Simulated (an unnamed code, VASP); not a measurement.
One calculation of WC, two programs

Contents of POSCAR:

```
WC
1.0
    2.9005014360      0.0000000000      0.0000000000
   -1.4502507180      2.5119079273      0.0000000000
    0.0000000000      0.0000000000      2.8290000000
W C
1 1
Direct
    0.0865212091      0.0633379210     -0.1590668081
    0.6666666667      0.3333333333      0.5000000000
```

File INCAR.step1:

```
PREC     = Accurate       # precision mode
ENCUT    = 520            # plane-wave cutoff, eV
ISMEAR   = 0              # smearing method
SIGMA    = 0.15           # smearing width, eV
LREAL    = False          # projectors in reciprocal space
LASPH    = True           # aspherical terms in the spheres
NELM     = 80             # most SCF steps
NBANDS   = 16             # bands
GGA      = PE             # functional
ALGO     = Normal         # electronic algorithm
EDIFF    = 1E-4           # SCF threshold, eV
LWAVE    = True           # write WAVECAR
LCHARG   = False          # write CHGCAR
```

Contents of INCAR.step2:

```
PREC     = Accurate       # precision mode
ENCUT    = 520            # plane-wave cutoff, eV
EDIFF    = 1E-6           # SCF threshold, eV
ISMEAR   = 0              # smearing method
SIGMA    = 0.15           # smearing width, eV
LREAL    = False          # projectors in reciprocal space
LASPH    = True           # aspherical terms in the spheres
NELM     = 80             # most SCF steps
ALGO     = Normal         # electronic algorithm
ISIF     = 2              # what is computed and relaxed
LWAVE    = False          # write WAVECAR
LCHARG   = True           # write CHGCAR
METAGGA  = R2SCAN         # meta-GGA
LMIXTAU  = True         
LELF     = True           # ELF
LVHAR    = True         
NBANDS   = 16             # bands
ISTART   = 1
```

Contents of KPOINTS:

```
regular mesh
0
Gamma
  18 18 16
```

Input for the unnamed code:

```yaml
crystal:
  lattice:
    - [2.900501436, 0.0, 0.0]
    - [-1.450250718, 2.5119079273, 0.0]
    - [0.0, 0.0, 2.829]
  atoms:
    - { symbol: W, position: [0.0865212091, 0.063337921, -0.1590668081] }
    - { symbol: C, position: [0.6666666667, 0.3333333333, 0.5] }
basis:
  ecutwfc: 500
kpoints:
  mp_grid: { grid: [18, 18, 16] }
hamiltonian:
  xc: r2scan
scf:
  occupations: { method: gaussian, width: 0.15 }
output:
  forces: true
  stress: true
  eigenvalues: true
```

Alike in both runs: task single point; functional r2SCAN; k mesh 18 × 18 × 16; occupations gaussian, width 0.15 eV; no spin polarisation.

|  | VASP | unnamed code |
| --- | --- | --- |
| version | VASP 6.6.1 | unnamed code |
| potentials or method | VASP PAW PBE potentials, release 64 (W_sv, C) | scalar-relativistic, plane waves, PAW |
| plane-wave cutoff (eV) | 520 | 500 |
| valence electrons in the cell | 18 | 18 |

```csv
,VASP,unnamed code,unnamed code less VASP
gap on the k mesh at the Fermi level (eV),none,none,-
rms of the force components (eV/Å),6.362,6.287,-0.0753
```

VASP's potentials were made for PBE, not for r2SCAN. Atom by atom the forces differ by 0.075 eV/Å (rms over components). A gap of «none» marks a metal or a gap that the smearing closes.

Spin-orbit coupling is off throughout.

Time and hardware:

- unnamed code: 56 s of wall time on 1 thread of an Intel Xeon 6975P-C (Granite Rapids), started by `dft run input.yaml --threads 1 --pin off --max-ram 2560MiB --backend cpu --events-out ev --progress --plain --runs-dir out`.

Each time is that of a single run on a host shared with other jobs, which can slow it. A time includes anything else that the run computed. The unnamed code was a development build.
